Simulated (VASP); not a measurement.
# BaTiO3 (Amm2) in VASP: a series of runs, part 2 of 2

VASP 6.6.1. Earlier steps stand in the parts before.

## Step 4: Relaxation of cell and atoms, BLYP

INCAR

```
  AGGAC = 1.0
  AGGAX = 1.0
  ALDAC = 0.0
  ALDAX = 1.0
  ALGO = Normal
  EDIFF = 1E-6
  EDIFFG = -0.01
  ENCUT = 600
  GGA = B5
  IBRION = 2
  ISIF = 3
  ISMEAR = -1
  LASPH = T
  LCHARG = F
  LREAL = F
  LWAVE = F
  NELM = 60
  NSW = 60
  PREC = Accurate
  SIGMA = 0.05
```

KPOINTS

```
k-points
0
Gamma
  7 7 7
```

POSCAR

```
BaTiO3
1.0
    3.9855000000      0.0000000000      0.0000000000
    0.0000000000      2.8369000000      2.8451500000
    0.0000000000     -2.8369000000      2.8451500000
Ba Ti O
1 1 3
Direct
    0.0000000000      0.0000000000      0.0000000000
    0.5000000000      0.5124000000      0.5124000000
    0.5000000000      0.9918400000      0.5052400000
    0.5000000000      0.5052400000      0.9918400000
    0.0000000000      0.4874000000      0.4874000000
```

Potentials or basis: VASP PAW PBE potentials, release 64 (Ba_sv, Ti_sv, O).

On the command line:

```bash
cat potpaw_PBE.64/Ba_sv/POTCAR potpaw_PBE.64/Ti_sv/POTCAR potpaw_PBE.64/O/POTCAR > POTCAR
mpirun -np 1 vasp_std > vasp.out
```

OUTCAR:

```text
EDIFF = 1E-6
   EDIFFG = -0.01
   ENCUT = 600
   GGA = B5
   IBRION = 2
   ISIF = 3
   ISMEAR = -1
   LASPH = T
   LREAL = F
   NELM = 60
   NSW = 60
   PREC = Accurate

 ion  position               nearest neighbor table
   1  0.000  0.000  0.000-   5 2.77   4 2.81   3 2.81   3 2.81   4 2.81   5 2.84   5 2.84   4 2.84
                             3 2.84   3 2.84   4 2.84   5 2.92   2 3.42   2 3.42   2 3.47   2 3.47
   2  0.500  0.512  0.512-   3 1.93   4 1.93   5 2.00   5 2.00   3 2.09   4 2.09   1 3.42   1 3.42
                             1 3.47   1 3.47   1 3.47   1 3.47   1 3.53   1 3.53
   3  0.500  0.992  0.505-   2 1.93   2 2.09   1 2.81   1 2.81   1 2.84   1 2.84
   4  0.500  0.505  0.992-   2 1.93   2 2.09   1 2.81   1 2.81   1 2.84   1 2.84
   5  0.000  0.487  0.487-   2 2.00   2 2.00   1 2.77   1 2.84   1 2.84   1 2.92

  LATTYP: Found a base centered orthorhombic cell.
 ALAT       =     5.6738000000
 B/A-ratio  =     1.0029081039
 C/A-ratio  =     0.7024392823

  Lattice vectors:

 A1 = (   0.0000000000,   2.8369000000,  -2.8451500000)
 A2 = (   0.0000000000,   2.8369000000,   2.8451500000)
 A3 = (   3.9855000000,   0.0000000000,   0.0000000000)

Analysis of symmetry for initial positions (statically):
=====================================================================
 Subroutine PRICEL returns:
 Original cell was already a primitive cell.

 Routine SETGRP: Setting up the symmetry group for a
 base centered orthorhombic supercell.

 Subroutine GETGRP returns: Found  4 space group operations
 (whereof  4 operations were pure point group operations)
 out of a pool of  8 trial point group operations.

The static configuration has the point symmetry C_2v.

Analysis of symmetry for dynamics (positions and initial velocities):
=====================================================================
 Subroutine PRICEL returns:
 Original cell was already a primitive cell.

 Routine SETGRP: Setting up the symmetry group for a
 base centered orthorhombic supercell.

 Subroutine GETGRP returns: Found  4 space group operations
 (whereof  4 operations were pure point group operations)
 out of a pool of  8 trial point group operations.
[... 153 lines left out ...]
  ---------------------------------------------------
  free energy    TOTEN  =       -38.05768145 eV

  energy without entropy =      -38.05768145  energy(sigma->0) =      -38.05768145

------------------------ aborting loop because EDIFF is reached ----------------------------------------

  FORCE on cell =-STRESS in cart. coord.  units (eV):
  Direction    XX          YY          ZZ          XY          YZ          ZX
  --------------------------------------------------------------------------------------
  -------------------------------------------------------------------------------------
  Total        3.9508087      4.0083962      3.7420808      0.0000000      0.0000000      0.0000000
  in kB       98.3862900     99.8203800     93.1883738      0.0000000      0.0000000      0.0000000
  external PRESSURE =      97.1316813 kB  Pullay stress =       0.0000000 kB
[... 98 lines left out ...]
  FREE ENERGIE OF THE ION-ELECTRON SYSTEM (eV)
  ---------------------------------------------------
  free  energy   TOTEN  =       -38.1735825074 eV

  energy  without entropy=      -38.1735825060  energy(sigma->0) =      -38.17358251

[... ionic steps 4 to 23 ...]

--------------------------------------- Ionic step       24  -------------------------------------------

 number of electron      39.9999985 magnetization

------------------------ aborting loop because EDIFF is reached ----------------------------------------
[... 73 lines left out ...]
--------------------------------------- Ionic step       26  -------------------------------------------

 number of electron      39.9999985 magnetization

 Free energy of the ion-electron system (eV)
  ---------------------------------------------------
  ext. energy  EPLUGINS =         0.00000000
  ---------------------------------------------------
  free energy    TOTEN  =       -38.27360583 eV

  energy without entropy =      -38.27360583  energy(sigma->0) =      -38.27360583

 E-fermi :   4.5490     XC(G=0): -10.1678

 val. band max:        3.2894360400   @ k =   0.4286   0.4286   0.4286
 cond. band min:       5.8988352936   @ k =   0.0000   0.0000   0.0000
 fundamental gap:      2.6093992536
 Fermi energy:         4.5489701299

 k-point     1 :       0.0000    0.0000    0.0000
  band No.  band energies     occupation
      1     -52.8508      2.00000
      2     -29.2916      2.00000
      3     -29.2761      2.00000
      4     -29.1693      2.00000
      5     -21.8029      2.00000
      6     -13.1509      2.00000
[... 637 lines left out ...]
     23       7.2441      0.00000
     24       8.2368      0.00000

 [... further k-points ...]

------------------------ aborting loop because EDIFF is reached ----------------------------------------

  FORCE on cell =-STRESS in cart. coord.  units (eV):
  Direction    XX          YY          ZZ          XY          YZ          ZX
  --------------------------------------------------------------------------------------
  -------------------------------------------------------------------------------------
  Total       -0.0060113     -0.0045251     -0.0098343      0.0000000      0.0000000      0.0000000
  in kB       -0.1348939     -0.1015442     -0.2206822      0.0000000      0.0000000      0.0000000
  external PRESSURE =      -0.1523734 kB  Pullay stress =       0.0000000 kB
[... 20 lines left out ...]
  FREE ENERGIE OF THE ION-ELECTRON SYSTEM (eV)
  ---------------------------------------------------
  free  energy   TOTEN  =       -38.2736058321 eV

  energy  without entropy=      -38.2736058321  energy(sigma->0) =      -38.27360583

 reached required accuracy - stopping structural energy minimisation
```

Wall time 12 min (1 thread of Intel Xeon 6975P-C (Granite Rapids), shared host); peak memory 0.28 GiB.

Results:

* Free energy: -38.2736 eV
* Relaxed volume: 14.28 Å³/atom
* Relaxed cell: a = 3.985 Å, b = 4.233 Å, c = 4.233 Å, α = 89.18°, β = 90.00°, γ = 90.00°
* Space group after relaxing (to 0.1 Å): Amm2 (No. 38)
* Energy gained by relaxing: 43.2 meV/atom
* Ionic steps: 26
* Pressure after relaxing: 0.0 GPa
* Largest force after relaxing: 0.007 eV/Å
* Band gap on the k mesh: 2.61 eV (least direct gap 3.14 eV)

Forces in eV/Å, atoms in the order of the input:
```
Ba   0.000  0.000  0.006
Ti   0.000  0.000 -0.007
O    0.000  0.001  0.002
O    0.000 -0.001  0.002
O    0.000  0.000 -0.003
```

Step by step:
```
step  energy change (eV)  largest force (eV/Å)  pressure (GPa)  volume (Å³)
   1              0.0000                0.2390            9.71        64.34
   2             -0.0372                0.6359           -6.96        71.88
   3             -0.1159                0.3834           -0.33        68.31
   4             -0.1376                0.4389           -0.16        68.51
   5             -0.1744                0.2089            1.28        69.12
   6             -0.1851                0.2271            0.60        69.80
   7             -0.1908                0.2608           -0.22        70.81
   8             -0.2002                0.2287           -0.49        70.78
   9             -0.2039                0.1930           -0.68        70.75
  10             -0.2075                0.1606            0.54        70.28
  11             -0.2076                0.1556            0.72        70.21
  12             -0.2107                0.0933            0.58        70.41
  13             -0.2134                0.0557            0.33        70.72
  14             -0.2137                0.0830            0.23        70.86
  15             -0.2149                0.0881           -0.29        71.17
  16             -0.2149                0.0935           -0.32        71.21
  17             -0.2157                0.0379            0.00        71.17
  18             -0.2157                0.0334            0.09        71.16
  19             -0.2158                0.0198            0.06        71.22
  20             -0.2158                0.0145           -0.03        71.37
  21             -0.2159                0.0122           -0.06        71.41
  22             -0.2159                0.0124           -0.08        71.42
  23             -0.2159                0.0151            0.07        71.35
  24             -0.2159                0.0107            0.03        71.39
  25             -0.2159                0.0111            0.01        71.40
  26             -0.2159                0.0075           -0.02        71.40
```

Final structure:
```yaml
crystal:
  lattice:
    - [3.98546, 0.00000, 0.00000]
    - [0.00000, 2.97152, 3.01438]
    - [0.00000, -2.97152, 3.01438]
  atoms:
    - { symbol: Ba, position: [0.00000, 0.01647, 0.01647] }
    - { symbol: Ti, position: [0.50000, 0.53428, 0.53428] }
    - { symbol: O, position: [0.50000, 0.96820, 0.49455] }
    - { symbol: O, position: [0.50000, 0.49455, 0.96820] }
    - { symbol: O, position: [0.00000, 0.48338, 0.48338] }
```

Levels at points of the mesh, in eV from the valence-band top:
```csv
k point,band 18,band 19,band 20,band 21,band 22,band 23
"(0.00, 0.00, 0.00)",-0.85,-0.69,-0.57,2.61,2.97,3.04
```

Caveat: the PAW data sets were made with another functional, which shifts forces and pressure a little; spin-orbit coupling is left out, which moves the levels of the heavy elements.

## Step 5: Overview

| task | level | cell | k mesh | cutoff (eV) | gap on the mesh (eV) | pressure (GPa) | largest force (eV/Å) |
| --- | --- | --- | --- | --- | --- | --- | --- |
| single point | PBE | a = 3.986, b = 4.018, c = 4.018 Å, angles 89.8, 90.0, 90.0°, 5 atoms, atomic positions A | 4 × 4 × 4 | 520 | 1.84 | 4.1 | 0.29 |
| single point | PBEsol | a = 3.950, b = 4.007, c = 4.007 Å, angles 89.8, 90.0, 90.0°, 5 atoms, atomic positions B | 7 × 7 × 7 | 520 | 2.17 | 1.9 | 0.06 |
| relaxation of cell and atoms | BLYP | relaxed from a = 3.986, b = 4.018, c = 4.018 Å, angles 89.8, 90.0, 90.0°, 5 atoms, atomic positions A | 7 × 7 × 7 | 600 | 2.61 | 0.0 | 0.01 |

Alike in all rows: potentials or basis VASP PAW PBE potentials, release 64 (Ba_sv, Ti_sv, O); no spin polarisation; smearing fermi-dirac 0.05 eV.

Caveats: spin-orbit coupling is left out, which moves the levels of the heavy elements; the PAW data sets were made with another functional, which shifts forces and pressure a little (at least some runs); the cell stands under pressure (at least some runs).

Absolute energies hang on the potentials; compare differences alone.
